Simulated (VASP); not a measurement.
Write the native input for VASP 6.6.1 that does the following.

```yaml
Task: single point
Functional: PBEsol
Potentials_or_basis: VASP PAW PBE potentials, release 64 (Ti_sv, Al)
Cutoff: 500 eV
k_mesh: 22 × 22 × 22
Occupations: gaussian, width 0.15 eV
Spin: no spin polarisation
Dipole_correction: no
Further_INCAR_settings: ALGO = Normal; EDIFF = 1e-06; NBANDS = 14
```

The structure of TiAl lies in POSCAR:

```
TiAl
1.0
    3.3321861258      0.0000000000      0.0000000000
    0.0000000000      3.3321861258      0.0000000000
    0.0000000000      0.0000000000      2.8323582070
Ti Al
1 1
Direct
    0.0000000000      0.0000000000      0.0000000000
    0.5000000000      0.5000000000      0.5000000000
```

These files were run (other wordings do the same):

INCAR

```
PREC = Accurate ; ENCUT = 500
EDIFF = 1E-6 ; ISMEAR = 0
SIGMA = 0.15 ; LREAL = False
LASPH = True ; NELM = 120
ALGO = Normal ; ISIF = 2
LWAVE = False ; LCHARG = False
GGA = PS ; NBANDS = 14
GGA_COMPAT = False
```

KPOINTS

```
regular mesh
0
Gamma
  22 22 22
```

Potentials or basis: VASP PAW PBE potentials, release 64 (Ti_sv, Al).

The run is started by

```bash
$ cat potpaw_PBE.64/Ti_sv/POTCAR potpaw_PBE.64/Al/POTCAR > POTCAR
$ mpirun -np 1 vasp_std > vasp.out
```

Results of the run:

```json
{
  "Pressure": "0.9 GPa",
  "Band gap on the k mesh": "zero (an odd number of electrons rules out a gap without spin polarisation)"
}
```

Caveat: the PAW data sets were made with another functional, which shifts forces and pressure a little.

Wall time 6 min on 1 thread of Oxide Virtual Turin-like Processor, on a shared host, peak memory 0.45 GiB.
